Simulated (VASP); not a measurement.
Write the native input for VASP 6.6.1 that does the following.

* Task: single point
* Functional: PBE
* Potentials or basis: VASP PAW PBE potentials, release 64 (Si)
* Cutoff: 400 eV
* k mesh: 2 × 2 × 2
* Occupations: gaussian, width 0.05 eV
* Spin: no spin polarisation
* Dipole correction: no
* Further INCAR settings: ALGO = Normal; EDIFF = 1e-06; NBANDS = 48

The structure of Si (a cell with a defect) lies in POSCAR:

```
Si
1.0
    0.0000000000      5.4300000000      5.4300000000
    5.4300000000      0.0000000000      5.4300000000
    5.4300000000      5.4300000000      0.0000000000
Si
17
Direct
    0.0329830571     -0.0107685083     -0.0108204420
    0.1356496317      0.1244785451      0.1247249540
   -0.0048940147      0.0131752302      0.4960658379
    0.1357360958      0.1243009208      0.6156346225
   -0.0039237569      0.4958519337      0.0130701657
    0.1363490792      0.6157286372      0.1240748619
   -0.0039630755      0.4957604972      0.4953260589
    0.0708441989      0.6431016575      0.6431567219
    0.5074744936      0.0051409761      0.0052441068
    0.6590112339      0.1138460405      0.1136861878
    0.5075803867      0.0051325046      0.4824555249
    0.6173545120      0.1506038674      0.6165546961
    0.5080360037      0.4828472376      0.0047529466
    0.6183895948      0.6165284530      0.1512199816
    0.4462563536      0.5175255985      0.5181062615
    0.6182959484      0.6160994475      0.6145777164
    0.6715448435      0.7751150092      0.7764422652
```

One way to write it, as run:

INCAR

```
PREC = Accurate
ENCUT = 400
EDIFF = 1E-6
ISMEAR = 0
SIGMA = 0.05
LREAL = False
LASPH = True
NELM = 120
ALGO = Normal
ISIF = 2
LWAVE = False
LCHARG = False
GGA = PE
NBANDS = 48
GGA_COMPAT = False
```

KPOINTS

```
regular mesh
0
Gamma
  2 2 2
```

Potentials or basis: VASP PAW PBE potentials, release 64 (Si).

The run is started by

```sh
$ cat potpaw_PBE.64/Si/POTCAR > POTCAR
$ mpirun -np 1 vasp_std > vasp.out
```

Results of the run:

```json
{"Pressure": "4.7 GPa", "Largest force": "0.474 eV/Å", "Band gap on the k mesh": "zero (bands 34 and 35 overlap by 0.10 eV)"}
```

Caveat: the k points lie up to 0.50 Å⁻¹ apart.

Wall time 2 min on 1 thread of Intel Xeon 8481C, on a shared host, peak memory 0.34 GiB.
